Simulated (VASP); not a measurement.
# Be2N (R-3m) in VASP: relaxation of cell and atoms with PBE

Aim: the relaxation of cell and atoms of Be2N with PBE.

Program: VASP 6.6.1. These are calculated values, not measurements. Logs are shortened: lines on timing, memory, paths and dates and some standing lists are left out, and cuts for length are marked.

### 1 The cell of the first run

It takes space group R-3m (No. 166, trigonal). The conventional cell has a = 2.659 Å, b = 2.659 Å, c = 12.321 Å, α = 90.00°, β = 90.00°, γ = 120.00°. Within 2.3 Å of Be (site symmetry 3m) lie 3 N at 1.73 Å and 3 Be at 2.21 Å. N (site symmetry -3m) has 6 Be at 1.73 Å within 2.3 Å.

### 2 Relaxation of cell and atoms, PBE

The input, INCAR:

```
SYSTEM = Be2N
ALGO = Normal ; EDIFF = 1E-6
EDIFFG = -0.01 ; ENCUT = 600
GGA = PE ; IBRION = 2
ISIF = 3 ; ISMEAR = 0
LASPH = .TRUE. ; LCHARG = .FALSE.
LREAL = .FALSE. ; LWAVE = .FALSE.
NELM = 60 ; NSW = 100
PREC = Accurate ; SIGMA = 0.1
```

The input, KPOINTS:

```
k-points
0
G
  24 24 24
  0 0 0
```

The input, POSCAR:

```
Be2N
1.0
    1.3296789763      0.7676905149      4.1069343457
   -1.3296789763      0.7676905149      4.1069343457
    0.0000000000     -1.5353810298      4.1069343457
Be N
2 1
Direct
    0.7312301214      0.7312301214      0.7312301214
    0.2687698786      0.2687698786      0.2687698786
    0.0000000000      0.0000000000      0.0000000000
```

Potentials or basis: VASP PAW PBE potentials, release 64 (Be, N).

Started as:

```console
$ cat potpaw_PBE.64/Be/POTCAR potpaw_PBE.64/N/POTCAR > POTCAR
$ mpirun -np 1 vasp_std > vasp.out
```

OUTCAR:

```text
SYSTEM = Be2N
   EDIFF = 1E-6
   EDIFFG = -0.01
   ENCUT = 600
   GGA = PE
   IBRION = 2
   ISIF = 3
   ISMEAR = 0
   LASPH = .TRUE.
   LREAL = .FALSE.
   NELM = 60
   NSW = 100
   PREC = Accurate

 ion  position               nearest neighbor table
   1  0.731  0.731  0.731-   3 1.73   3 1.73   3 1.73   2 2.21   2 2.21   2 2.21
   2  0.269  0.269  0.269-   3 1.73   3 1.73   3 1.73   1 2.21   1 2.21   1 2.21
   3  0.000  0.000  0.000-   1 1.73   2 1.73   1 1.73   1 1.73   2 1.73   2 1.73

  LATTYP: Found a trigonal (rhomboedric) cell.
 ALAT       =     4.3845529563
 COS(alpha) =     0.8160613646

  Lattice vectors:

 A1 = (   1.3296789763,   0.7676905149,   4.1069343457)
 A2 = (  -1.3296789763,   0.7676905149,   4.1069343457)
 A3 = (   0.0000000000,  -1.5353810298,   4.1069343457)

Analysis of symmetry for initial positions (statically):
=====================================================================
 Subroutine PRICEL returns:
 Original cell was already a primitive cell.

 Routine SETGRP: Setting up the symmetry group for a
 trigonal (rhombohedral) supercell.

 Subroutine GETGRP returns: Found 12 space group operations
 (whereof 12 operations were pure point group operations)
 out of a pool of 12 trial point group operations.

The static configuration has the point symmetry D_3d.

Analysis of symmetry for dynamics (positions and initial velocities):
=====================================================================
 Subroutine PRICEL returns:
 Original cell was already a primitive cell.

 Routine SETGRP: Setting up the symmetry group for a
 trigonal (rhombohedral) supercell.

 Subroutine GETGRP returns: Found 12 space group operations
 (whereof 12 operations were pure point group operations)
 out of a pool of 12 trial point group operations.

The dynamic configuration has the point symmetry D_3d.

 Subroutine INISYM returns: Found 12 space group operations
 (whereof 12 operations are pure point group operations),
 and found     1 'primitive' translations

----------------------------------------------------------------------------------------

                                     Primitive cell

  volume of cell :      25.1537

  direct lattice vectors                    reciprocal lattice vectors
     1.329678976  0.767690515  4.106934346     0.376030613  0.217101375  0.081163541
    -1.329678976  0.767690515  4.106934346    -0.376030613  0.217101375  0.081163541
     0.000000000 -1.535381030  4.106934346     0.000000000 -0.434202751  0.081163541

[... 101 lines left out ...]
   EFERMI_NEDOS =   21; number of points for ismear=-14 and -15
   IALGO  =     38    algorithm
   IMIX   =      4    mixing-type and parameters
     AMIX     =   0.40;   BMIX     =  1.00
     AMIX_MAG =   1.60;   BMIX_MAG =  1.00
  volume/ion in A,a.u.               =       8.38        56.58
  Fermi-wavevector in a.u.,A,eV,Ry     =   1.162220  2.196277 18.378141  1.350755
  Thomas-Fermi vector in A             =   2.298783
   LORBIT       =      0    0 simple, 1 ext, 2 COOP (PROOUT), +10 PAW based schemes
   GGA     = PE    functional components
   LHFCALC =     F    Hartree Fock is set to
   AEXX    =    0.0000 exact exchange contribution
   IVDW    =     0    specifies the selected vdW correction
   LEPSILON=     F    determine dielectric tensor
   LRPA    =     F    only Hartree local field effects (RPA)
 conjugate gradient relaxation of ions
 non-spin polarized calculation
 Gauss-broadening in eV      SIGMA  =   0.10
  energy-cutoff  :      600.00
  volume of cell :       25.15
 maximum number of plane-waves:       856
   NGX = 17   NGY = 17   NGZ = 17

--------------------------------------- Ionic step        1  -------------------------------------------

 number of electron       9.0000000 magnetization

 Free energy of the ion-electron system (eV)
  ---------------------------------------------------
  ext. energy  EPLUGINS =         0.00000000
  ---------------------------------------------------
  free energy    TOTEN  =       -17.08951848 eV

  energy without entropy =      -17.08591031  energy(sigma->0) =      -17.08771440

------------------------ aborting loop because EDIFF is reached ----------------------------------------

  FORCE on cell =-STRESS in cart. coord.  units (eV):
  Direction    XX          YY          ZZ          XY          YZ          ZX
  --------------------------------------------------------------------------------------
  -------------------------------------------------------------------------------------
  Total        0.0617303      0.0617303      0.0049134      0.0000000     -0.0000000      0.0000000
  in kB        3.9319394      3.9319394      0.3129640      0.0000000     -0.0000000      0.0000000
  external PRESSURE =       2.7256143 kB  Pullay stress =       0.0000000 kB
[... 246 lines left out ...]
--------------------------------------- Ionic step        8  -------------------------------------------

 number of electron       9.0000000 magnetization

 Free energy of the ion-electron system (eV)
  ---------------------------------------------------
  ext. energy  EPLUGINS =         0.00000000
  ---------------------------------------------------
  free energy    TOTEN  =       -17.09090019 eV

  energy without entropy =      -17.08742829  energy(sigma->0) =      -17.08916424

 E-fermi :   6.6485     XC(G=0): -10.4728

 val. band max:        6.6479665634   @ k =  -0.4583   0.2500   0.2083
 cond. band min:       6.6498386041   @ k =  -0.4167   0.5000   0.0833
 fundamental gap:      0.0018720407
 Fermi energy:         6.6485186263

 k-point     1 :       0.0000    0.0000    0.0000
  band No.  band energies     occupation
      1     -12.1360      2.00000
      2      -0.0162      2.00000
      3       1.6341      2.00000
      4       4.3051      2.00000
      5       4.3051      2.00000
      6      14.2144      0.00000
      7      14.2881      0.00000
      8      14.7455      0.00000
[... 243 lines left out ...]
 k-point    24 :       0.4583    0.0417    0.0000
  band No.  band energies     occupation
      1      -9.6968      2.00000
      2      -2.9481      2.00000
      3       1.3002      2.00000
      4       1.9545      2.00000
      5       6.8194      0.01567
      6       9.6064      0.00000
      7      11.0656      0.00000
      8      14.6569      0.00000

 [... further k-points ...]

------------------------ aborting loop because EDIFF is reached ----------------------------------------

  FORCE on cell =-STRESS in cart. coord.  units (eV):
  Direction    XX          YY          ZZ          XY          YZ          ZX
  --------------------------------------------------------------------------------------
  -------------------------------------------------------------------------------------
  Total        0.0088144      0.0088144     -0.0056224      0.0000000     -0.0000000      0.0000000
  in kB        0.5675037      0.5675037     -0.3619952      0.0000000     -0.0000000      0.0000000
  external PRESSURE =       0.2576707 kB  Pullay stress =       0.0000000 kB
[... 18 lines left out ...]
  FREE ENERGIE OF THE ION-ELECTRON SYSTEM (eV)
  ---------------------------------------------------
  free  energy   TOTEN  =       -17.0909001913 eV

  energy  without entropy=      -17.0874282941  energy(sigma->0) =      -17.08916424

 reached required accuracy - stopping structural energy minimisation
```

OSZICAR:

```text
N       E                     dE             d eps       ncg     rms          rms(c)
DAV:   1     0.199274170185E+02    0.19927E+02   -0.44482E+03 21040   0.106E+03
DAV:   2    -0.182483153545E+02   -0.38176E+02   -0.36478E+02 30256   0.184E+02
DAV:   3    -0.194568157833E+02   -0.12085E+01   -0.11988E+01 28632   0.384E+01
DAV:   4    -0.194627446275E+02   -0.59288E-02   -0.59269E-02 34488   0.240E+00
[... 52 lines left out ...]
DAV:   1    -0.170914264106E+02   -0.69232E-03   -0.24609E-02 21720   0.149E+00    0.912E-02
DAV:   2    -0.170910093864E+02    0.41702E-03   -0.12805E-03 35104   0.306E-01    0.445E-02
DAV:   3    -0.170909184804E+02    0.90906E-04   -0.14868E-04 31216   0.959E-02    0.206E-02
DAV:   4    -0.170909003077E+02    0.18173E-04   -0.51128E-05 32872   0.621E-02    0.281E-03
DAV:   5    -0.170909001913E+02    0.11646E-06   -0.17278E-06 21240   0.129E-02
   8 F= -.17090900E+02 E0= -.17089164E+02  d E =-.166146E-03
```

CONTCAR:

```text
Be2N
   1.00000000000000
     1.3308686011620376    0.7683773451343250    4.0557565209319426
    -1.3308686011620376    0.7683773451343250    4.0557565209319426
    -0.0000000000000000   -1.5367546902686500    4.0557565209319426
  Be              N
     2     1
Direct
     0.7323705395734548    0.7323705395734548    0.7323705395734548
     0.2676294604265453    0.2676294604265453    0.2676294604265453
     0.0000000000000000    0.0000000000000000    0.0000000000000000

  0.00000000E+00  0.00000000E+00  0.00000000E+00
  0.00000000E+00  0.00000000E+00  0.00000000E+00
  0.00000000E+00  0.00000000E+00  0.00000000E+00
```

It took 1.9 h on 1 thread of AMD EPYC 7R13, shared host; peak memory 0.47 GiB.

What came out:

| Quantity | Value |
| --- | --- |
| Free energy | -17.0909 eV |
| Relaxed volume | 8.29 Å³/atom |
| Relaxed cell | a = 4.337 Å, b = 4.337 Å, c = 4.337 Å, α = 35.74°, β = 35.74°, γ = 35.74° |
| Space group after relaxing (to 0.1 Å) | R-3m (No. 166) |
| Energy gained by relaxing | 0.5 meV/atom |
| Ionic steps | 8 |
| Pressure after relaxing | 0.0 GPa |
| Band gap on the k mesh | zero (an odd number of electrons rules out a gap without spin polarisation) |

Forces in eV/Å, atoms in the order of the input:
```
Be   0.000  0.000 -0.003
Be   0.000  0.000  0.003
N    0.000  0.000  0.000
```

The path:
```tsv
step	energy change (eV)	largest force (eV/Å)	pressure (GPa)	volume (Å³)
1	0.0000	0.0956	0.27	25.15
2	-0.0004	0.0032	-0.52	25.21
3	-0.0004	0.0087	-0.42	25.20
4	-0.0007	0.0037	-0.28	25.14
5	-0.0011	0.0049	-0.02	25.02
6	-0.0011	0.0217	0.52	24.79
7	-0.0012	0.0139	0.28	24.90
8	-0.0014	0.0029	0.03	24.88
```

Final structure:
```cif
data_structure
_symmetry_space_group_name_H-M 'P 1'
_symmetry_Int_Tables_number 1
_cell_length_a 4.3371
_cell_length_b 4.3371
_cell_length_c 4.3371
_cell_angle_alpha 35.739
_cell_angle_beta 35.739
_cell_angle_gamma 35.739
_cell_volume 24.88
loop_
_atom_site_label
_atom_site_type_symbol
_atom_site_fract_x
_atom_site_fract_y
_atom_site_fract_z
_atom_site_occupancy
Be1 Be 0.73237 0.73237 0.73237 1
Be2 Be 0.26763 0.26763 0.26763 1
N1 N 0.00000 0.00000 0.00000 1
```
